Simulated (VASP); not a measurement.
# Ag (Pm-3n) in VASP: further runs

The runs below take Ag through single point, relaxation of cell and atoms, with RPBE.

Everything below comes from runs of VASP 6.6.1. Logs are shortened: lines on timing, memory, paths and dates and some standing lists are left out, and cuts for length are marked.

### 1 The cell of the first run

Symmetry: Pm-3n, No. 223, cubic system. The conventional cell has a = 5.367 Å, b = 5.367 Å, c = 5.367 Å, α = 90.00°, β = 90.00°, γ = 90.00°. Ag (site symmetry m-3) has 12 Ag at 3.00 Å within 4.0 Å. Within 3.5 Å of Ag (site symmetry -4m2) lie 14 Ag at 2.68 to 3.29 Å.

### 2 Single point, RPBE

INCAR reads:

```
SYSTEM = Ag
PREC = Accurate
ENCUT = 500
EDIFF = 1E-6
ISMEAR = -1
SIGMA = 0.1
LREAL = .FALSE.
LASPH = .TRUE.
NELM = 120
ALGO = Normal
ISIF = 2
LWAVE = .FALSE.
LCHARG = .FALSE.
GGA = RP
NBANDS = 54
GGA_COMPAT = .FALSE.
```

KPOINTS reads:

```
regular mesh
0
G
  5 5 5
  0 0 0
```

POSCAR reads:

```
Ag
1.0
    5.3667396670      0.0000000000      0.0000000000
    0.0000000000      5.3667396670      0.0000000000
    0.0000000000      0.0000000000      5.3667396670
Ag
8
Direct
    0.0000000000      1.0000000000      1.0000000000
    0.5000000000      0.5000000000      0.5000000000
    0.2500000000      1.0000000000      0.5000000000
    0.7500000000      0.0000000000      0.5000000000
    0.5000000000      0.2500000000      0.0000000000
    0.5000000000      0.7500000000      0.0000000000
    1.0000000000      0.5000000000      0.2500000000
    1.0000000000      0.5000000000      0.7500000000
```

Potentials or basis: VASP PAW PBE potentials, release 64 (Ag).

The run is started by

```sh
$ cat potpaw_PBE.64/Ag/POTCAR > POTCAR
$ mpirun -np 1 vasp_std > vasp.out
```

OUTCAR:

```text
SYSTEM = Ag
   PREC = Accurate
   ENCUT = 500
   EDIFF = 1E-6
   ISMEAR = -1
   LREAL = .FALSE.
   LASPH = .TRUE.
   NELM = 120
   ISIF = 2
   GGA = RP

 ion  position               nearest neighbor table
   1  0.000  0.000  0.000-   3 3.00   4 3.00   5 3.00   6 3.00   7 3.00   8 3.00   3 3.00   4 3.00
                             7 3.00   8 3.00   5 3.00   6 3.00
   2  0.500  0.500  0.500-   3 3.00   4 3.00   5 3.00   6 3.00   7 3.00   8 3.00   5 3.00   6 3.00
                             3 3.00   4 3.00   7 3.00   8 3.00
   3  0.250  0.000  0.500-   4 2.68   4 2.68   1 3.00   1 3.00   2 3.00   2 3.00   8 3.29   5 3.29
                             5 3.29   6 3.29   6 3.29   7 3.29   8 3.29   7 3.29
   4  0.750  0.000  0.500-   3 2.68   3 2.68   1 3.00   1 3.00   2 3.00   2 3.00   8 3.29   5 3.29
                             5 3.29   6 3.29   6 3.29   7 3.29   8 3.29   7 3.29
   5  0.500  0.250  0.000-   6 2.68   6 2.68   1 3.00   2 3.00   2 3.00   1 3.00   8 3.29   4 3.29
                             3 3.29   4 3.29   3 3.29   7 3.29   7 3.29   8 3.29
   6  0.500  0.750  0.000-   5 2.68   5 2.68   1 3.00   2 3.00   2 3.00   1 3.00   8 3.29   4 3.29
                             3 3.29   4 3.29   3 3.29   7 3.29   7 3.29   8 3.29
   7  0.000  0.500  0.250-   8 2.68   8 2.68   1 3.00   2 3.00   1 3.00   2 3.00   3 3.29   4 3.29
                             5 3.29   3 3.29   4 3.29   6 3.29   5 3.29   6 3.29
   8  0.000  0.500  0.750-   7 2.68   7 2.68   1 3.00   2 3.00   1 3.00   2 3.00   3 3.29   4 3.29
                             5 3.29   3 3.29   4 3.29   6 3.29   5 3.29   6 3.29

  LATTYP: Found a simple cubic cell.
 ALAT       =     5.3667396670

  Lattice vectors:

 A1 = (   5.3667396670,   0.0000000000,   0.0000000000)
 A2 = (   0.0000000000,   5.3667396670,   0.0000000000)
 A3 = (   0.0000000000,   0.0000000000,   5.3667396670)

Analysis of symmetry for initial positions (statically):
=====================================================================
 Subroutine PRICEL returns:
 Original cell was already a primitive cell.

 Routine SETGRP: Setting up the symmetry group for a
 simple cubic supercell.

 Subroutine GETGRP returns: Found 48 space group operations
 (whereof 24 operations were pure point group operations)
 out of a pool of 48 trial point group operations.

The static configuration has the point symmetry T_h .
 The point group associated with its full space group is O_h .

Analysis of symmetry for dynamics (positions and initial velocities):
=====================================================================
 Subroutine PRICEL returns:
 Original cell was already a primitive cell.

 Routine SETGRP: Setting up the symmetry group for a
 simple cubic supercell.

[... 111 lines left out ...]
   TEBEG  =    0.0;   TEEND  =   0.0 temperature during run
   PSTRESS=    0.0 pullay stress
   NELECT =      88.0000    total number of electrons
   NUPDOWN=      -1.0000    fix difference up-down
   EMIN   =  10.00;   EMAX   =-10.00  energy-range for DOS
   EFERMI =   0.00;   METHOD = LEGACY
   ISMEAR =    -1;   SIGMA  =   0.10  broadening in eV -4-tet -1-fermi 0-gaus
   EFERMI_NEDOS =   21; number of points for ismear=-14 and -15
   IALGO  =     38    algorithm
   IMIX   =      4    mixing-type and parameters
     AMIX     =   0.40;   BMIX     =  1.00
     AMIX_MAG =   1.60;   BMIX_MAG =  1.00
  volume/ion in A,a.u.               =      19.32       130.39
  Fermi-wavevector in a.u.,A,eV,Ry     =   1.356829  2.564035 25.048129  1.840986
  Thomas-Fermi vector in A             =   2.483799
   LORBIT       =      0    0 simple, 1 ext, 2 COOP (PROOUT), +10 PAW based schemes
   GGA     = RP    functional components
   LHFCALC =     F    Hartree Fock is set to
   AEXX    =    0.0000 exact exchange contribution
   IVDW    =     0    specifies the selected vdW correction
   LEPSILON=     F    determine dielectric tensor
   LRPA    =     F    only Hartree local field effects (RPA)
 non-spin polarized calculation
  energy-cutoff  :      500.00
  volume of cell :      154.57
 maximum number of plane-waves:      3950
 NGX is ok and might be reduce to    40

 number of electron      87.9999906 magnetization

 Free energy of the ion-electron system (eV)
  ---------------------------------------------------
  ext. energy  EPLUGINS =         0.00000000
  ---------------------------------------------------
  free energy    TOTEN  =       -17.03976829 eV

  energy without entropy =      -16.96933889  energy(sigma->0) =      -17.00455359

 E-fermi :   7.1583     XC(G=0): -11.3216

 val. band max:        7.0138779325   @ k =   0.0000   0.0000   0.0000
 cond. band min:       7.2109139356   @ k =   0.4000   0.2000   0.0000
 fundamental gap:      0.1970360030
 Fermi energy:         7.1583135289

 k-point     1 :       0.0000    0.0000    0.0000
  band No.  band energies     occupation
      1       0.0692      2.00000
      2       1.0388      2.00000
      3       1.0388      2.00000
      4       1.5020      2.00000
      5       1.6613      2.00000
      6       1.6613      2.00000
[... 559 lines left out ...]
     53      15.8532      0.00000
     54      15.9793      0.00000

------------------------ aborting loop because EDIFF is reached ----------------------------------------

  FORCE on cell =-STRESS in cart. coord.  units (eV):
  Direction    XX          YY          ZZ          XY          YZ          ZX
  --------------------------------------------------------------------------------------
  -------------------------------------------------------------------------------------
  Total       -0.0497958     -0.0497958     -0.0497958     -0.0000000     -0.0000000      0.0000000
  in kB       -0.5161454     -0.5161454     -0.5161454     -0.0000000     -0.0000000      0.0000000
  external PRESSURE =      -0.5161454 kB  Pullay stress =       0.0000000 kB

 VOLUME and BASIS-vectors are now :
 -----------------------------------------------------------------------------
  energy-cutoff  :      500.00
  volume of cell :      154.57
      direct lattice vectors                 reciprocal lattice vectors
     5.366739667  0.000000000  0.000000000     0.186332869  0.000000000  0.000000000
     0.000000000  5.366739667  0.000000000     0.000000000  0.186332869  0.000000000
     0.000000000  0.000000000  5.366739667     0.000000000  0.000000000  0.186332869

 POSITION                                       TOTAL-FORCE (eV/Angst)
 -----------------------------------------------------------------------------------
      0.00000      0.00000      0.00000         0.000000     -0.000000      0.000000
      2.68337      2.68337      2.68337         0.000000     -0.000000      0.000000
      1.34168      0.00000      2.68337         0.000000      0.000000      0.000000
      4.02505      0.00000      2.68337        -0.000000     -0.000000     -0.000000
      2.68337      1.34168      0.00000        -0.000000     -0.000000     -0.000000
      2.68337      4.02505      0.00000        -0.000000      0.000000      0.000000
      0.00000      2.68337      1.34168        -0.000000     -0.000000      0.000000
      0.00000      2.68337      4.02505         0.000000      0.000000      0.000000
 -----------------------------------------------------------------------------------
    total drift:                               -0.000000     -0.000000      0.000000

  FREE ENERGIE OF THE ION-ELECTRON SYSTEM (eV)
  ---------------------------------------------------
  free  energy   TOTEN  =       -17.0397682851 eV

  energy  without entropy=      -16.9693388925  energy(sigma->0) =      -17.00455359
```

Run time: 77 s. Hardware: 1 thread of Intel Xeon 8481C, shared host; peak memory 0.25 GiB.

Results:

```yaml
Free_energy: -17.0398 eV
Pressure: -0.1 GPa
Band_gap_on_the_k_mesh: zero (bands 44 and 45 overlap by 1.41 eV)
```

Caveat: the PAW data sets were made with another functional, which shifts forces and pressure a little.

### 3 Relaxation of cell and atoms, RPBE

This run uses another cell than the first one, of 17.06 Å³/atom.

INCAR reads:

```
SYSTEM = Ag
PREC = Accurate
ENCUT = 500
EDIFF = 1E-7
ISMEAR = -1
SIGMA = 0.1
LREAL = .False.
LASPH = .True.
NELM = 120
ALGO = Normal
ISIF = 3
LWAVE = .False.
LCHARG = .False.
GGA = RP
IBRION = 2
NSW = 80
EDIFFG = -0.01
GGA_COMPAT = .False.
NELMIN = 4
```

KPOINTS reads:

```
Automatic mesh
0
Gamma
  5 5 5
  0 0 0
```

POSCAR reads:

```
Ag
1.0
    5.1482893941      0.0000000000      0.0000000000
    0.0000000000      5.1482893941      0.0000000000
    0.0000000000      0.0000000000      5.1482893941
Ag
8
Direct
    0.0000000000      0.0000000000      0.0000000000
    0.5000000000      0.5000000000      0.5000000000
    0.2500000000      0.0000000000      0.5000000000
    0.7500000000      0.0000000000      0.5000000000
    0.5000000000      0.2500000000      0.0000000000
    0.5000000000      0.7500000000      0.0000000000
    0.0000000000      0.5000000000      0.2500000000
    0.0000000000      0.5000000000      0.7500000000
```

Potentials or basis: VASP PAW PBE potentials, release 64 (Ag).

The run is started by

```sh
$ cat potpaw_PBE.64/Ag/POTCAR > POTCAR
$ mpirun -np 1 vasp_std > vasp.out
```

Run time: 2.8 min. Hardware: 1 thread of Intel Xeon 8481C, shared host; peak memory 0.26 GiB.

Results (log left out):

- Free energy: -17.0382 eV
- Relaxed volume: 19.30 Å³/atom
- Relaxed cell: a = 5.364 Å, b = 5.364 Å, c = 5.364 Å, α = 90.00°, β = 90.00°, γ = 90.00°
- Space group after relaxing (to 0.1 Å): Pm-3n (No. 223)
- Energy gained by relaxing: 73.9 meV/atom
- Ionic steps: 3
- Pressure after relaxing: 0.1 GPa
- Band gap on the k mesh: zero (bands 44 and 45 overlap by 1.41 eV)

The path:
```csv
step,energy change (eV),largest force (eV/Å),pressure (GPa),volume (Å³)
1,0.0000,0.0000,12.06,136.45
2,-0.4950,0.0000,-3.27,163.42
3,-0.5915,0.0000,0.07,154.36
```

Final structure:
```cif
data_structure
_symmetry_space_group_name_H-M 'P 1'
_symmetry_Int_Tables_number 1
_cell_length_a 5.3643
_cell_length_b 5.3643
_cell_length_c 5.3643
_cell_angle_alpha 90.000
_cell_angle_beta 90.000
_cell_angle_gamma 90.000
_cell_volume 154.36
loop_
_atom_site_label
_atom_site_type_symbol
_atom_site_fract_x
_atom_site_fract_y
_atom_site_fract_z
_atom_site_occupancy
Ag1 Ag 0.00000 0.00000 0.00000 1
Ag2 Ag 0.50000 0.50000 0.50000 1
Ag3 Ag 0.25000 0.00000 0.50000 1
Ag4 Ag 0.75000 0.00000 0.50000 1
Ag5 Ag 0.50000 0.25000 0.00000 1
Ag6 Ag 0.50000 0.75000 0.00000 1
Ag7 Ag 0.00000 0.50000 0.25000 1
Ag8 Ag 0.00000 0.50000 0.75000 1
```

Levels at points of the mesh, in eV from the Fermi level:
| k point | band 42 | band 43 | band 44 | band 45 | band 46 | band 47 |
| --- | --- | --- | --- | --- | --- | --- |
| (0.00, 0.00, 0.00) | -0.15 | -0.15 | -0.15 | 0.72 | 0.72 | 0.79 |

Caveat: the PAW data sets were made with another functional, which shifts forces and pressure a little.

The gap in the log of VASP goes by the Fermi energy; the results here count the filled bands.